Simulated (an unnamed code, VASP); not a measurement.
# BP in VASP and in the unnamed code

POSCAR

```
BP
1.0
    0.0720737005      2.2496567426      2.2496567426
    2.2496567426      0.0720737005      2.2496567426
    2.2496567426      2.2496567426      0.0720737005
B P
1 1
Direct
    0.0014978464      0.0014978464      0.0014978464
    0.2485021536      0.2485021536      0.2485021536
```

File INCAR.step1:

```
SYSTEM = BP
PREC = Accurate
ENCUT = 520
ISMEAR = 0
SIGMA = 0.01
LREAL = .FALSE.
LASPH = .TRUE.
NELM = 100
NBANDS = 11
GGA = PE
ALGO = Normal
EDIFF = 1E-4
LWAVE = .TRUE.
LCHARG = .FALSE.
```

INCAR.step2

```
SYSTEM = BP
PREC = Accurate
ENCUT = 520
EDIFF = 1E-6
ISMEAR = 0
SIGMA = 0.01
LREAL = .FALSE.
LASPH = .TRUE.
NELM = 100
ALGO = Normal
ISIF = 2
LWAVE = .FALSE.
LCHARG = .FALSE.
METAGGA = R2SCAN
LMIXTAU = .TRUE.
NBANDS = 11
ISTART = 1
```

KPOINTS

```
Automatic mesh
0
G
  10 10 10
  0 0 0
```

Input for the unnamed code:

```yaml
crystal:
  lattice:
    - [0.0720737005, 2.2496567426, 2.2496567426]
    - [2.2496567426, 0.0720737005, 2.2496567426]
    - [2.2496567426, 2.2496567426, 0.0720737005]
  atoms:
    - { symbol: B, position: [0.0014978464, 0.0014978464, 0.0014978464] }
    - { symbol: P, position: [0.2485021536, 0.2485021536, 0.2485021536] }
kpoints:
  mp_grid: { grid: [10, 10, 10] }
  band_path:
    path:
      - [0.0, 0.0, 0.0]
      - [-0.5, -0.5, 0.0]
      - [-0.375, -0.375, 0.25]
      - [-0.375, 0.0, 0.375]
      - [0.0, 0.0, 0.5]
      - [-0.5, -0.25, 0.25]
      - [0.0, 0.5, 0.5]
    npoints: 1
hamiltonian:
  xc: r2scan
scf:
  occupations: { method: fixed }
  n_extra_bands: 4
output:
  forces: true
  stress: true
  eigenvalues: true
```

Change from the starting cell: epitaxial_111 strain -4.0%.

Alike in both runs: task single point; functional r2SCAN; k mesh 10 × 10 × 10; no spin polarisation.

```csv
,VASP,unnamed code
version,VASP 6.6.1,unnamed code
potentials or method,"VASP PAW PBE potentials, release 64 (B, P)","plane waves, PAW"
plane-wave cutoff (eV),520,500
occupations,"gaussian, width 0.01 eV",fixed
valence electrons in the cell,8,8
```

|  | VASP | unnamed code | unnamed code less VASP |
| --- | --- | --- | --- |
| gap on the k mesh at the Fermi level (eV) | 0.98 | 0.95 | -0.028 |
| pressure (GPa) | 14.0 | 14.6 | +0.61 |
| traceless stress, the component that is largest in VASP (GPa) | -7.32 | -7.30 | +0.021 |
| rms of the force components (eV/Å) | 0.008 | 0.004 | -0.0043 |

VASP's potentials were made for PBE, not for r2SCAN. Atom by atom the forces differ by 0.004 eV/Å (rms over components).

How long it took:

- unnamed code: 2.6 s of wall time on 2 threads of an AMD EPYC 7R13 (Zen 3), started by `dft run input.yaml --threads 2 --pin off --max-ram 29491MiB --backend cpu --events-out ev --progress --plain --runs-dir out`.

Each run was timed once on a shared host, so it is rough. A time includes anything else that the run computed. The unnamed code was a development build.
